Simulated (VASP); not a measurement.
# CaSnB2N6 (R-3) in VASP: single point with PBE

Aim: the single point of CaSnB2N6 with PBE.

Program: VASP 6.6.1. These are calculated values, not measurements. Logs are shortened: lines on timing, memory, paths and dates and some standing lists are left out, and cuts for length are marked.

### Step 1. The cell of the first run

Symmetry: R-3, No. 148, trigonal system. Conventional cell: a = 4.829 Å, b = 4.829 Å, c = 15.985 Å, α = 90.00°, β = 90.00°, γ = 120.00°. Within 3.4 Å of Ca (site symmetry -3) lie 12 N at 2.36 to 3.33 Å and 6 B at 3.17 Å. Within 2.7 Å of Sn (site symmetry -3) lie 6 N at 2.04 Å. Within 1.8 Å of B (site symmetry 3) lie 3 N at 1.37 Å. Within 1.8 Å of N (site symmetry 1) lie 1 B at 1.37 Å.

### Step 2. Single point, PBE

Input file POSCAR:

```
CaSnB2N6
1.0
    2.4146630000      4.1823170000      0.0000000000
   -2.4146630000      4.1823170000      0.0000000000
   -2.4146630000      1.3941030000      5.3283630000
Ca Sn B N
1 1 2 6
Direct
    0.0000000000      0.0000000000      0.0000000000
    0.5000000000      0.0000000000      0.5000000000
    0.2395000000      0.5210000000      0.7185000000
    0.7605000000      0.4790000000      0.2815000000
    0.5080000000      0.2190000000      0.7251000000
    0.2730000000      0.7829000000      0.7251000000
    0.9441000000      0.5479000000      0.7251000000
    0.4920000000      0.7810000000      0.2749000000
    0.7270000000      0.2171000000      0.2749000000
    0.0559000000      0.4521000000      0.2749000000
```

Input file INCAR.step1:

```
SYSTEM = CaSnB2N6
PREC = Accurate ; ENCUT = 520
EDIFF = 1E-6 ; ISMEAR = 1
SIGMA = 0.234 ; LREAL = .FALSE.
LASPH = .TRUE. ; NELM = 120
ALGO = Normal ; ISIF = 2
LWAVE = .FALSE. ; LCHARG = .TRUE.
GGA = PE ; NELECT = 59.0
NBANDS = 41 ; GGA_COMPAT = .FALSE.
NEDOS = 2001 ; LORBIT = 11
```

Input file KPOINTS.step1:

```
regular mesh
0
G
  6 6 6
  0 0 0
```

Input file INCAR.step2:

```
SYSTEM = CaSnB2N6
PREC = Accurate ; ENCUT = 520
EDIFF = 1E-6 ; ISMEAR = -5
SIGMA = 0.234 ; LREAL = .FALSE.
LASPH = .TRUE. ; NELM = 120
ALGO = Normal ; ISIF = 2
LWAVE = .FALSE. ; LCHARG = .FALSE.
GGA = PE ; LORBIT = 10
NEDOS = 1001 ; ICHARG = 11
NELECT = 59.0 ; GGA_COMPAT = .FALSE.
```

Input file KPOINTS.step2:

```
regular mesh
0
G
  9 9 9
  0 0 0
```

Potentials or basis: VASP PAW PBE potentials, release 64 (Ca_sv, Sn_d, B, N).

The run is started by

```console
$ cat potpaw_PBE.64/Ca_sv/POTCAR potpaw_PBE.64/Sn_d/POTCAR potpaw_PBE.64/B/POTCAR potpaw_PBE.64/N/POTCAR > POTCAR
$ cp INCAR.step1 INCAR
$ cp KPOINTS.step1 KPOINTS
$ mpirun -np 1 vasp_std > vasp.out
$ cp INCAR.step2 INCAR
$ cp KPOINTS.step2 KPOINTS
$ mpirun -np 1 vasp_std > vasp.out
```

OUTCAR:

```text
SYSTEM = CaSnB2N6
   PREC = Accurate
   ENCUT = 520
   EDIFF = 1E-6
   ISMEAR = -5
   LREAL = .FALSE.
   LASPH = .TRUE.
   NELM = 120
   ISIF = 2
   GGA = PE
   LORBIT = 10
   ICHARG = 11
   NELECT = 59.0

 ion  position               nearest neighbor table
   1  0.000  0.000  0.000-   5 2.36   8 2.36   6 2.36   9 2.36   7 2.36  10 2.36
   2  0.500  0.000  0.500-   5 2.04   8 2.04   6 2.04   9 2.04   7 2.04  10 2.04
   3  0.239  0.521  0.718-   6 1.37   7 1.37   5 1.37
   4  0.761  0.479  0.282-   9 1.37  10 1.37   8 1.37
   5  0.508  0.219  0.725-   3 1.37   2 2.04   1 2.36
   6  0.273  0.783  0.725-   3 1.37   2 2.04   1 2.36
   7  0.944  0.548  0.725-   3 1.37   2 2.04   1 2.36
   8  0.492  0.781  0.275-   4 1.37   2 2.04   1 2.36
   9  0.727  0.217  0.275-   4 1.37   2 2.04   1 2.36
  10  0.056  0.452  0.275-   4 1.37   2 2.04   1 2.36

  LATTYP: Found a trigonal (rhomboedric) cell.
 ALAT       =     6.0137819081
 COS(alpha) =     0.6775608986

  Lattice vectors:

 A1 = (   2.4146630000,   1.3941030000,   5.3283630000)
 A2 = (  -2.4146630000,   1.3941030000,   5.3283630000)
 A3 = (   0.0000000000,  -2.7882140000,   5.3283630000)

Analysis of symmetry for initial positions (statically):
=====================================================================
 Subroutine PRICEL returns:
 Original cell was already a primitive cell.

 Routine SETGRP: Setting up the symmetry group for a
 trigonal (rhombohedral) supercell.

 Subroutine GETGRP returns: Found  6 space group operations
 (whereof  6 operations were pure point group operations)
 out of a pool of 12 trial point group operations.

The static configuration has the point symmetry S_6 .

Analysis of symmetry for dynamics (positions and initial velocities):
=====================================================================
 Subroutine PRICEL returns:
 Original cell was already a primitive cell.

 Routine SETGRP: Setting up the symmetry group for a
 trigonal (rhombohedral) supercell.

 Subroutine GETGRP returns: Found  6 space group operations
 (whereof  6 operations were pure point group operations)
 out of a pool of 12 trial point group operations.

The dynamic configuration has the point symmetry S_6 .

 Subroutine INISYM returns: Found  6 space group operations
 (whereof  6 operations are pure point group operations),
 and found     1 'primitive' translations

----------------------------------------------------------------------------------------

                                     Primitive cell

  volume of cell :     107.6211

  direct lattice vectors                    reciprocal lattice vectors
     2.414663000  4.182317000  0.000000000     0.207068233  0.119550957  0.062558360
    -2.414663000  4.182317000  0.000000000    -0.207068233  0.119550957 -0.125116541
    -2.414663000  1.394103000  5.328363000     0.000000000  0.000000000  0.187674901

  length of vectors
     4.829324269  4.829324269  6.013781908     0.247150223  0.269858913  0.187674901

  position of ions in fractional coordinates (direct lattice)
     0.000000000  0.000000000  0.000000000
     0.500000000  0.000000000  0.500000000
     0.239500000  0.521000000  0.718500000
     0.760500000  0.479000000  0.281500000
     0.508000000  0.219000000  0.725100000
     0.273000000  0.782900000  0.725100000
     0.944100000  0.547900000  0.725100000
     0.492000000  0.781000000  0.274900000
     0.727000000  0.217100000  0.274900000
     0.055900000  0.452100000  0.274900000

  ion indices of the primitive-cell ions
   primitive index   ion index
                 1           1
                 2           2
                 3           3
                 4           4
                 5           5
                 6           6
                 7           7
                 8           8
                 9           9
                10          10

----------------------------------------------------------------------------------------

 KPOINTS: regular mesh

Automatic generation of k-mesh.
 Grid dimensions read from file:
 generate k-points for:    9    9    9

 Generating k-lattice:

  Cartesian coordinates                     Fractional coordinates (reciprocal lattice)
     0.023007581  0.013283440  0.006950929     0.111111111  0.000000000 -0.000000000
    -0.023007581  0.013283440 -0.013901838     0.000000000  0.111111111  0.000000000
     0.000000000  0.000000000  0.020852767     0.000000000  0.000000000  0.111111111

  Length of vectors
     0.027461136  0.029984324  0.020852767

  Shift w.r.t. Gamma in fractional coordinates (k-lattice)
     0.000000000  0.000000000  0.000000000

 TETIRR: Found   2114 inequivalent tetrahedra from     4374

 Subroutine IBZKPT returns following result:
 ===========================================

 Found    125 irreducible k-points:

 Following reciprocal coordinates:
            Coordinates               Weight
  0.000000  0.000000  0.000000      1.000000
  0.111111 -0.000000  0.000000      6.000000
  0.222222 -0.000000  0.000000      6.000000
  0.333333 -0.000000 -0.000000      6.000000
  0.444444 -0.000000  0.000000      6.000000
 -0.000000  0.111111  0.000000      6.000000
[... 16 lines left out ...]
 -0.444444  0.333333 -0.000000      6.000000
 -0.333333  0.222222  0.000000      6.000000
 [... further k-points ...]
   k-points           NKPTS =    125   k-points in BZ     NKDIM =    125   number of bands    NBANDS=     35
   number of dos      NEDOS =   1001   number of ions     NIONS =     10
   total plane-waves  NPLWV =  62208
   dimension x,y,z NGX =    36 NGY =   36 NGZ =   48
   dimension x,y,z NGXF=    72 NGYF=   72 NGZF=   96
   ions per type =               1   1   2   6
   NGX,Y,Z   is equivalent  to a cutoff of  12.39, 12.39, 13.27 a.u.
   NGXF,Y,Z  is equivalent  to a cutoff of  24.79, 24.79, 26.54 a.u.
 SYSTEM =  CaSnB2N6
   PREC   = accura    normal or accurate (medium, high low for compatibility)
   ISTART =      0    job   : 0-new  1-cont  2-samecut
   ICHARG =     11    charge: 1-file 2-atom 10-const
   ISPIN  =      1    spin polarized calculation?
   LNONCOLLINEAR =      F non collinear calculations
   LSORBIT =      F    spin-orbit coupling
   LASPH  =      T    aspherical Exc in radial PAW
   ENCUT  =  520.0 eV  38.22 Ry    6.18 a.u.   8.98  8.98 11.18*2*pi/ulx,y,z
   NELM   =    120;   NELMIN=  2; NELMDL=  0     # of ELM steps
   EDIFF  = 0.1E-05   stopping-criterion for ELM
   LREAL  =      F    real-space projection
[... 7 lines left out ...]
   TEBEG  =    0.0;   TEEND  =   0.0 temperature during run
   PSTRESS=    0.0 pullay stress
   NELECT =      59.0000    total number of electrons
   NUPDOWN=      -1.0000    fix difference up-down
   EMIN   =  10.00;   EMAX   =-10.00  energy-range for DOS
   EFERMI =   0.00;   METHOD = LEGACY
   ISMEAR =    -5;   SIGMA  =   0.23  broadening in eV -4-tet -1-fermi 0-gaus
   EFERMI_NEDOS =   21; number of points for ismear=-14 and -15
   IALGO  =     38    algorithm
   IMIX   =      4    mixing-type and parameters
     AMIX     =   0.40;   BMIX     =  1.00
     AMIX_MAG =   1.60;   BMIX_MAG =  1.00
  volume/ion in A,a.u.               =      10.76        72.63
  Fermi-wavevector in a.u.,A,eV,Ry     =   1.339861  2.531970 24.425553  1.795227
  Thomas-Fermi vector in A             =   2.468219
   LORBIT       =     10    0 simple, 1 ext, 2 COOP (PROOUT), +10 PAW based schemes
   GGA     = PE    functional components
   LHFCALC =     F    Hartree Fock is set to
   AEXX    =    0.0000 exact exchange contribution
   IVDW    =     0    specifies the selected vdW correction
   LEPSILON=     F    determine dielectric tensor
   LRPA    =     F    only Hartree local field effects (RPA)
 non-spin polarized calculation
 Fermi weights with tetrahedron method with Bloechl corrections
  energy-cutoff  :      520.00
  volume of cell :      107.62
 maximum number of plane-waves:      2920

 number of electron      59.0000003 magnetization

 Free energy of the ion-electron system (eV)
  ---------------------------------------------------
  ext. energy  EPLUGINS =         0.00000000
  ---------------------------------------------------
  free energy    TOTEN  =       -67.31094569 eV

  energy without entropy =      -67.31094569  energy(sigma->0) =      -67.31094569

 E-fermi :   3.6610     XC(G=0): -10.6888

 val. band max:        3.6590346667   @ k =   0.0000  -0.1111   0.2222
 cond. band min:       3.6503032862   @ k =  -0.3333   0.3333   0.0000
 fundamental gap:     -0.0087313805
 Fermi energy:         3.6610342671

 k-point     1 :       0.0000    0.0000    0.0000
  band No.  band energies     occupation
      1     -33.3801      2.00000
      2     -16.4032      2.00000
      3     -16.4032      2.00000
      4     -15.8816      2.00000
      5     -15.8816      2.00000
      6     -15.8638      2.00000
[... 27 lines left out ...]
     34      10.1722      0.00000
     35      10.7875      0.00000

 k-point     2 :       0.1111   -0.0000    0.0000
  band No.  band energies     occupation
      1     -33.3799      2.00000
      2     -16.4081      2.00000
      3     -16.4035      2.00000
      4     -15.8820      2.00000
      5     -15.8813      2.00000
      6     -15.8632      2.00000
[... 828 lines left out ...]
 k-point    24 :      -0.3333    0.2222    0.0000
  band No.  band energies     occupation
      1     -33.3791      2.00000
      2     -16.4328      2.00000
      3     -16.4151      2.00000
      4     -15.8825      2.00000
      5     -15.8797      2.00000
      6     -15.8580      2.00000
[... 27 lines left out ...]
     34      10.7216      0.00000
     35      10.9223      0.00000

 [... further k-points ...]

------------------------ aborting loop because EDIFF is reached ----------------------------------------

  FORCE on cell =-STRESS in cart. coord.  units (eV):
  Direction    XX          YY          ZZ          XY          YZ          ZX
  --------------------------------------------------------------------------------------
  -------------------------------------------------------------------------------------
  Total       13.6883688     13.6883557      2.3791314      0.0000000     -0.0000012      0.0000000
  in kB      203.7816183    203.7814235     35.4186276      0.0000001     -0.0000177      0.0000000
  external PRESSURE =     147.6605565 kB  Pullay stress =       0.0000000 kB

 VOLUME and BASIS-vectors are now :
 -----------------------------------------------------------------------------
  energy-cutoff  :      520.00
  volume of cell :      107.62
      direct lattice vectors                 reciprocal lattice vectors
     2.414663000  4.182317000  0.000000000     0.207068233  0.119550957  0.062558360
    -2.414663000  4.182317000  0.000000000    -0.207068233  0.119550957 -0.125116541
    -2.414663000  1.394103000  5.328363000     0.000000000  0.000000000  0.187674901

 POSITION                                       TOTAL-FORCE (eV/Angst)
 -----------------------------------------------------------------------------------
      0.00000      0.00000      0.00000        -0.000000     -0.000000      0.000000
      0.00000      2.78821      2.66418        -0.000000      0.000000      0.000000
     -2.41466      4.18232      3.82843        -0.000000      0.000000     -0.290520
     -0.00000      5.57642      1.49993        -0.000000     -0.000000      0.290520
     -1.05303      4.05141      3.86360         1.437668      0.599794      0.786374
     -2.98211      5.42697      3.86360        -1.238271      0.945159      0.786374
     -0.79418      7.25088      3.86360        -0.199397     -1.544954      0.786374
     -1.36163      5.70733      1.46477        -1.437668     -0.599794     -0.786374
      0.56745      4.33176      1.46477         1.238271     -0.945159     -0.786374
     -1.62048      2.50786      1.46477         0.199397      1.544954     -0.786374
 -----------------------------------------------------------------------------------
    total drift:                               -0.000000      0.000000      0.000000

  FREE ENERGIE OF THE ION-ELECTRON SYSTEM (eV)
  ---------------------------------------------------
  free  energy   TOTEN  =       -67.3109456865 eV

  energy  without entropy=      -67.3109456865  energy(sigma->0) =      -67.31094569

 total charge

# of ion       s       p       d       tot
------------------------------------------
    1        2.040   5.874   0.276   8.190
    2        0.947   1.366  10.389  12.702
    3        0.822   1.648   0.000   2.470
    4        0.822   1.648   0.000   2.470
    5        1.306   2.413   0.000   3.719
    6        1.306   2.413   0.000   3.719
    7        1.306   2.413   0.000   3.719
    8        1.306   2.413   0.000   3.719
    9        1.306   2.413   0.000   3.719
   10        1.306   2.413   0.000   3.719
--------------------------------------------------
tot         12.467  25.012  10.664  48.143
```

Wall time 25 min (1 thread of Intel Xeon 8259CL, shared host); peak memory 0.53 GiB.

Results:

| Item | Value |
| --- | --- |
| Valence electrons inside the program's atomic spheres | Ca 8.19; Sn 12.70; B 2.47; N 3.72 |

Levels at points of the mesh, in eV from the Fermi level:
```
           k point  band 28  band 29  band 30  band 31  band 32  band 33
(0.00, 0.00, 0.00)    -0.46    -0.02     0.14     0.14     0.67     0.67
```

Caveat: the cell carries a net charge on a neutralising background, which shifts energy and pressure; the cell is charged against a uniform background, so pressure and absolute levels hang on convention; spin-orbit coupling is left out, which moves the levels of the heavy elements; an odd number of electrons without spin polarisation forces a metal; a magnetic or distorted state may lie lower.
